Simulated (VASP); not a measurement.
# Zr3SiO8 (P1) in VASP: single point with LDA

Aim: the single point of Zr3SiO8 with LDA.

Everything below comes from runs of VASP 6.6.1. Logs are shortened: lines on timing, memory, paths and dates and some standing lists are left out, and cuts for length are marked.

### Step 1. The cell of the first run

The typed cell holds 12 atoms: a = 5.251 Å, b = 5.035 Å, c = 5.063 Å, α = 90.00°, β = 90.00°, γ = 90.00°.

### Step 2. Single point, LDA

Contents of INCAR:

```
PREC = Accurate
ENCUT = 600
EDIFF = 1E-6
ISMEAR = 0
SIGMA = 0.1
LREAL = F
LASPH = T
NELM = 120
ALGO = Normal
ISIF = 2
LWAVE = F
LCHARG = F
NBANDS = 56
GGA_COMPAT = F
```

Contents of KPOINTS:

```
Automatic mesh
0
Gamma
  4 4 4
```

Contents of POSCAR:

```
Zr3SiO8
1.0
    5.2507801402      0.0000000000      0.0000000000
    0.0000000000      5.0347922721      0.0000000000
    0.0000000000      0.0000000000      5.0628811603
Si Zr O
1 3 8
Direct
    0.0330060000      0.2674791800      0.2414403500
    0.4669940000      0.2674791800      0.7414403500
    0.5330060000      0.7325208200      0.2414403500
    0.9669940000      0.7325208200      0.7414403500
    0.3678725500      0.0713546000      0.3792672600
    0.1321274500      0.0713546000      0.8792672600
    0.7339485200      0.4601169500      0.4922923900
    0.7660514800      0.4601169500      0.9922923900
    0.2660514800      0.5398830500      0.9922923900
    0.2339485200      0.5398830500      0.4922923900
    0.8678725500      0.9286454000      0.3792672600
    0.6321274500      0.9286454000      0.8792672600
```

Potentials or basis: VASP PAW LDA potentials, release 64 (Si, Zr_sv, O).

Launch:

```
> cat potpaw_LDA.64/Si/POTCAR potpaw_LDA.64/Zr_sv/POTCAR potpaw_LDA.64/O/POTCAR > POTCAR
> mpirun -np 1 vasp_std > vasp.out
```

OUTCAR:

```text
PREC = Accurate
   ENCUT = 600
   EDIFF = 1E-6
   ISMEAR = 0
   LREAL = F
   LASPH = T
   NELM = 120
   ISIF = 2

 ion  position               nearest neighbor table
   1  0.033  0.267  0.241-  11 2.04   8 2.12   5 2.13  10 2.15   6 2.15   9 2.23   7 2.24   2 3.41
                             2 3.41   4 3.47   4 3.47   3 3.52   3 3.52
   2  0.467  0.267  0.741-  12 2.04   7 2.12   6 2.13   9 2.15   5 2.15  10 2.23   8 2.24   1 3.41
                             1 3.41   3 3.47   3 3.47   4 3.52   4 3.52   3 3.71   3 3.71   4 3.76
   3  0.533  0.733  0.241-   5 2.04   9 2.12  11 2.13   7 2.15  12 2.15   8 2.23  10 2.24   4 3.41
                             4 3.41   2 3.47   2 3.47   1 3.52   1 3.52   2 3.71   2 3.71
   4  0.967  0.733  0.741-   6 2.04  10 2.12  12 2.13   8 2.15  11 2.15   7 2.23   9 2.24   3 3.41
                             3 3.41   1 3.47   1 3.47   2 3.52   2 3.52   2 3.76   2 3.76
   5  0.368  0.071  0.379-   3 2.04   1 2.13   2 2.15
   6  0.132  0.071  0.879-   4 2.04   2 2.13   1 2.15
   7  0.734  0.460  0.492-   2 2.12   3 2.15   4 2.23   1 2.24
   8  0.766  0.460  0.992-   1 2.12   4 2.15   3 2.23   2 2.24
   9  0.266  0.540  0.992-   3 2.12   2 2.15   1 2.23   4 2.24
  10  0.234  0.540  0.492-   4 2.12   1 2.15   2 2.23   3 2.24
  11  0.868  0.929  0.379-   1 2.04   3 2.13   4 2.15
  12  0.632  0.929  0.879-   2 2.04   4 2.13   3 2.15

  LATTYP: Found a simple orthorhombic cell.
 ALAT       =     5.0347922721
 B/A-ratio  =     1.0055789567
 C/A-ratio  =     1.0428990624

  Lattice vectors:

 A1 = (   0.0000000000,   5.0347922721,   0.0000000000)
 A2 = (   0.0000000000,   0.0000000000,   5.0628811603)
 A3 = (   5.2507801402,   0.0000000000,   0.0000000000)

Analysis of symmetry for initial positions (statically):
=====================================================================
 Subroutine PRICEL returns:
 Original cell was already a primitive cell.

 Routine SETGRP: Setting up the symmetry group for a
 simple orthorhombic supercell.

 Subroutine GETGRP returns: Found  1 space group operations
 (whereof  1 operations were pure point group operations)
 out of a pool of  8 trial point group operations.

The static configuration has the point symmetry C_1 .

Analysis of symmetry for dynamics (positions and initial velocities):
=====================================================================
 Subroutine PRICEL returns:
 Original cell was already a primitive cell.

 Routine SETGRP: Setting up the symmetry group for a
 simple orthorhombic supercell.

 Subroutine GETGRP returns: Found  1 space group operations
 (whereof  1 operations were pure point group operations)
 out of a pool of  8 trial point group operations.

The dynamic configuration has the point symmetry C_1 .

 Subroutine INISYM returns: Found  1 space group operations
 (whereof  1 operations are pure point group operations),
 and found     1 'primitive' translations

----------------------------------------------------------------------------------------

                                     Primitive cell

  volume of cell :     133.8453

  direct lattice vectors                    reciprocal lattice vectors
     5.250780140  0.000000000  0.000000000     0.190447890  0.000000000  0.000000000
     0.000000000  5.034792272  0.000000000     0.000000000  0.198617926  0.000000000
     0.000000000  0.000000000  5.062881160     0.000000000  0.000000000  0.197515993

  length of vectors
     5.250780140  5.034792272  5.062881160     0.190447890  0.198617926  0.197515993

  position of ions in fractional coordinates (direct lattice)
     0.033006000  0.267479180  0.241440350
     0.466994000  0.267479180  0.741440350
     0.533006000  0.732520820  0.241440350
     0.966994000  0.732520820  0.741440350
     0.367872550  0.071354600  0.379267260
     0.132127450  0.071354600  0.879267260
     0.733948520  0.460116950  0.492292390
     0.766051480  0.460116950  0.992292390
     0.266051480  0.539883050  0.992292390
     0.233948520  0.539883050  0.492292390
     0.867872550  0.928645400  0.379267260
     0.632127450  0.928645400  0.879267260

  ion indices of the primitive-cell ions
   primitive index   ion index
                 1           1
                 2           2
                 3           3
                 4           4
                 5           5
                 6           6
                 7           7
                 8           8
                 9           9
                10          10
                11          11
                12          12

----------------------------------------------------------------------------------------

 KPOINTS: Automatic mesh

Automatic generation of k-mesh.
 Grid dimensions read from file:
 generate k-points for:    4    4    4

 Generating k-lattice:

  Cartesian coordinates                     Fractional coordinates (reciprocal lattice)
     0.047611973  0.000000000  0.000000000     0.250000000  0.000000000  0.000000000
     0.000000000  0.049654482  0.000000000     0.000000000  0.250000000  0.000000000
     0.000000000  0.000000000  0.049378998     0.000000000  0.000000000  0.250000000

  Length of vectors
     0.047611973  0.049654482  0.049378998

  Shift w.r.t. Gamma in fractional coordinates (k-lattice)
     0.000000000  0.000000000  0.000000000

 Subroutine IBZKPT returns following result:
 ===========================================

 Found     36 irreducible k-points:

 Following reciprocal coordinates:
            Coordinates               Weight
  0.000000  0.000000  0.000000      1.000000
  0.250000  0.000000  0.000000      2.000000
  0.500000  0.000000  0.000000      1.000000
  0.000000  0.250000  0.000000      2.000000
  0.250000  0.250000  0.000000      2.000000
 -0.250000  0.250000  0.000000      2.000000
[... 16 lines left out ...]
  0.000000  0.500000  0.250000      2.000000
  0.250000  0.500000  0.250000      2.000000
 [... further k-points ...]
   k-points           NKPTS =     36   k-points in BZ     NKDIM =     36   number of bands    NBANDS=     56
   number of dos      NEDOS =    301   number of ions     NIONS =     12
   total plane-waves  NPLWV =  67200
   dimension x,y,z NGX =    42 NGY =   40 NGZ =   40
   dimension x,y,z NGXF=    84 NGYF=   80 NGZF=   80
   ions per type =               1   3   8
   NGX,Y,Z   is equivalent  to a cutoff of  13.30, 13.21, 13.13 a.u.
   NGXF,Y,Z  is equivalent  to a cutoff of  26.60, 26.42, 26.27 a.u.
 SYSTEM =  unknown system
   PREC   = accura    normal or accurate (medium, high low for compatibility)
   ISTART =      0    job   : 0-new  1-cont  2-samecut
   ICHARG =      2    charge: 1-file 2-atom 10-const
   ISPIN  =      1    spin polarized calculation?
   LNONCOLLINEAR =      F non collinear calculations
   LSORBIT =      F    spin-orbit coupling
   LASPH  =      T    aspherical Exc in radial PAW
   ENCUT  =  600.0 eV  44.10 Ry    6.64 a.u.  10.49 10.06 10.11*2*pi/ulx,y,z
   NELM   =    120;   NELMIN=  2; NELMDL= -5     # of ELM steps
   EDIFF  = 0.1E-05   stopping-criterion for ELM
   LREAL  =      F    real-space projection
   EDIFFG = 0.1E-04   stopping-criterion for IOM
   NSW    =      0    number of steps for IOM
   IBRION =     -1    ionic relax: 0-MD 1-quasi-New 2-CG
   NFREE  =      0    steps in history (QN), initial steepest desc. (CG)
   ISIF   =      2    stress and relaxation
   ISYM   =      2    0-nonsym 1-usesym 2-fastsym
   POTIM  = 0.5000    time-step for ionic-motion
   TEBEG  =    0.0;   TEEND  =   0.0 temperature during run
   PSTRESS=    0.0 pullay stress
   NELECT =      88.0000    total number of electrons
   NUPDOWN=      -1.0000    fix difference up-down
   EMIN   =  10.00;   EMAX   =-10.00  energy-range for DOS
   EFERMI =   0.00;   METHOD = LEGACY
   ISMEAR =     0;   SIGMA  =   0.10  broadening in eV -4-tet -1-fermi 0-gaus
   EFERMI_NEDOS =   21; number of points for ismear=-14 and -15
   IALGO  =     38    algorithm
   IMIX   =      4    mixing-type and parameters
     AMIX     =   0.40;   BMIX     =  1.00
     AMIX_MAG =   1.60;   BMIX_MAG =  1.00
  volume/ion in A,a.u.               =      11.15        75.27
  Fermi-wavevector in a.u.,A,eV,Ry     =   1.423535  2.690090 27.571535  2.026451
  Thomas-Fermi vector in A             =   2.544122
   LORBIT       =      0    0 simple, 1 ext, 2 COOP (PROOUT), +10 PAW based schemes
   GGA     = CA    functional components
   LHFCALC =     F    Hartree Fock is set to
   AEXX    =    0.0000 exact exchange contribution
   IVDW    =     0    specifies the selected vdW correction
   LEPSILON=     F    determine dielectric tensor
   LRPA    =     F    only Hartree local field effects (RPA)
 non-spin polarized calculation
 Gauss-broadening in eV      SIGMA  =   0.10
  energy-cutoff  :      600.00
  volume of cell :      133.85
 maximum number of plane-waves:      4500
 NGX is ok and might be reduce to    42
   NGX = 21   NGY = 21   NGZ = 21

 number of electron      87.9999990 magnetization

 Free energy of the ion-electron system (eV)
  ---------------------------------------------------
  ext. energy  EPLUGINS =         0.00000000
  ---------------------------------------------------
  free energy    TOTEN  =      -115.49470380 eV

  energy without entropy =     -115.49470380  energy(sigma->0) =     -115.49470380

 E-fermi :   6.1250     XC(G=0): -11.9258

 val. band max:        5.6741339274   @ k =   0.0000   0.0000   0.0000
 cond. band min:       7.5453249344   @ k =   0.0000   0.5000   0.0000
 fundamental gap:      1.8711910070
 Fermi energy:         6.1250197657

 k-point     1 :       0.0000    0.0000    0.0000
  band No.  band energies     occupation
      1     -41.5223      2.00000
      2     -41.4697      2.00000
      3     -41.4668      2.00000
      4     -20.2494      2.00000
      5     -20.2106      2.00000
      6     -20.2081      2.00000
[... 48 lines left out ...]
     55      12.3265      0.00000
     56      12.7221      0.00000

 k-point     2 :       0.2500    0.0000    0.0000
  band No.  band energies     occupation
      1     -41.5170      2.00000
      2     -41.4775      2.00000
      3     -41.4642      2.00000
      4     -20.2018      2.00000
      5     -20.1850      2.00000
      6     -20.1379      2.00000
[... 48 lines left out ...]
     55      12.4682      0.00000
     56      12.7978      0.00000

 k-point     3 :       0.5000    0.0000    0.0000
  band No.  band energies     occupation
      1     -41.5093      2.00000
      2     -41.4860      2.00000
      3     -41.4634      2.00000
      4     -20.1526      2.00000
      5     -20.1264      2.00000
      6     -20.0197      2.00000
[... 1172 lines left out ...]
 k-point    23 :       0.0000    0.5000    0.2500
  band No.  band energies     occupation
      1     -41.5038      2.00000
      2     -41.4805      2.00000
      3     -41.4742      2.00000
      4     -20.1794      2.00000
      5     -20.1091      2.00000
      6     -20.0476      2.00000
[... 48 lines left out ...]
     55      12.3355      0.00000
     56      12.6709      0.00000

 k-point    24 :       0.2500    0.5000    0.2500
  band No.  band energies     occupation
      1     -41.5012      2.00000
      2     -41.4818      2.00000
      3     -41.4755      2.00000
      4     -20.2535      2.00000
      5     -20.1138      2.00000
      6     -20.0715      2.00000
[... 48 lines left out ...]
     55      12.5192      0.00000
     56      12.7659      0.00000

 [... further k-points ...]

------------------------ aborting loop because EDIFF is reached ----------------------------------------

  FORCE on cell =-STRESS in cart. coord.  units (eV):
  Direction    XX          YY          ZZ          XY          YZ          ZX
  --------------------------------------------------------------------------------------
  -------------------------------------------------------------------------------------
  Total      -13.1999576    -14.6840568    -12.6325155      0.2405850      2.1054719     -0.5608812
  in kB     -158.0083347   -175.7735464   -151.2158441      2.8798909     25.2032703     -6.7139539
  external PRESSURE =    -161.6659084 kB  Pullay stress =       0.0000000 kB

 VOLUME and BASIS-vectors are now :
 -----------------------------------------------------------------------------
  energy-cutoff  :      600.00
  volume of cell :      133.85
      direct lattice vectors                 reciprocal lattice vectors
     5.250780140  0.000000000  0.000000000     0.190447890  0.000000000  0.000000000
     0.000000000  5.034792272  0.000000000     0.000000000  0.198617926  0.000000000
     0.000000000  0.000000000  5.062881160     0.000000000  0.000000000  0.197515993

 POSITION                                       TOTAL-FORCE (eV/Angst)
 -----------------------------------------------------------------------------------
      0.17331      1.34670      1.22238         0.637310     -1.000162     -0.774760
      2.45208      1.34670      3.75382        -0.147940     -0.189323      0.205223
      2.79870      3.68809      1.22238        -0.131747      0.012264     -0.061321
      5.07747      3.68809      3.75382         0.409981      0.118201      0.432438
      1.93162      0.35926      1.92019        -1.680236      1.021721     -0.417438
      0.69377      0.35926      4.45163        -0.561882      0.718740      1.582284
      3.85380      2.31659      2.49242         0.664161     -0.000810     -0.679413
      4.02237      2.31659      5.02386         1.453748     -1.024551      1.451374
      1.39698      2.71820      5.02386        -0.711186     -0.679916      0.501268
      1.22841      2.71820      2.49242        -0.907587     -1.209839     -1.072045
      4.55701      4.67554      1.92019         1.072606      2.623625     -1.107737
      3.31916      4.67554      4.45163        -0.097228     -0.389951     -0.059873
 -----------------------------------------------------------------------------------
    total drift:                                0.000054     -0.000108     -0.001305

  FREE ENERGIE OF THE ION-ELECTRON SYSTEM (eV)
  ---------------------------------------------------
  free  energy   TOTEN  =      -115.4947037953 eV

  energy  without entropy=     -115.4947037953  energy(sigma->0) =     -115.49470380
```

Wall time 6.7 min (1 thread of Oxide Virtual Turin-like, shared host); peak memory 0.34 GiB.

What came out:

| Quantity | Value |
| --- | --- |
| Free energy | -115.4947 eV |
| Pressure | -16.2 GPa |
| Largest force | 3.043 eV/Å |
| Band gap on the k mesh | 1.87 eV (least direct gap 1.96 eV) |

Forces in eV/Å, atoms in the order of the input:
```
Si   0.637 -1.000 -0.775
Zr  -0.148 -0.189  0.205
Zr  -0.132  0.012 -0.061
Zr   0.410  0.118  0.432
O   -1.680  1.022 -0.417
O   -0.562  0.719  1.582
O    0.664 -0.001 -0.679
O    1.454 -1.025  1.451
O   -0.711 -0.680  0.501
O   -0.908 -1.210 -1.072
O    1.073  2.624 -1.108
O   -0.097 -0.390 -0.060
```

Caveat: the cell stands under tension; forces of over 1 eV/Å act on the atoms, so gaps and moduli don't describe the material at rest. A k mesh can miss the band edges.
